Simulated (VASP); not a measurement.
Write the native input for VASP 6.6.1 that does the following.

| Quantity | Value |
| --- | --- |
| Task | single point |
| Functional | PBE |
| Potentials or basis | VASP PAW PBE potentials, release 64 (Co) |
| Cutoff | 520 eV |
| k mesh | 14 × 14 × 4 |
| Occupations | fermi-dirac, width 0.08 eV |
| Spin | no spin polarisation |
| Dipole correction | no |
| Further INCAR settings | ALGO = Normal; EDIFF = 1e-06; NBANDS = 26 |

The structure of Co lies in POSCAR:

```
Co
1.0
    2.5074000000      0.0000000000      0.0000000000
    1.2537000000      2.1714720974      0.0000000000
    0.0000000000      0.0000000000      8.1398000000
Co
4
Direct
    0.6666666666      0.6666666667      0.1250000000
    0.6666666666      0.6666666667      0.6250000000
    0.3333333334      0.3333333333      0.3750000000
    0.3333333334      0.3333333333      0.8750000000
```

One way to write it, as run:

INCAR

```
PREC = Accurate
ENCUT = 520
EDIFF = 1E-6
ISMEAR = -1
SIGMA = 0.08
LREAL = False
LASPH = True
NELM = 60
ALGO = Normal
ISIF = 2
LWAVE = False
LCHARG = False
GGA = PE
NBANDS = 26
```

KPOINTS

```
regular mesh
0
Gamma
  14 14 4
```

Potentials or basis: VASP PAW PBE potentials, release 64 (Co).

Run with:

```sh
$ cat potpaw_PBE.64/Co/POTCAR > POTCAR
$ mpirun -np 1 vasp_std > vasp.out
```

It gave:

| Property | Result |
| --- | --- |
| Pressure | -14.9 GPa |
| Band gap on the k mesh | zero (bands 18 and 19 overlap by 1.04 eV) |

Caveat: the cell stands under tension; the run has no spin polarisation.

It took 34 s on 1 thread of Intel(R) Xeon(R) 6975P-C (Granite Rapids), with other jobs on the host, peak memory 0.2 GiB.
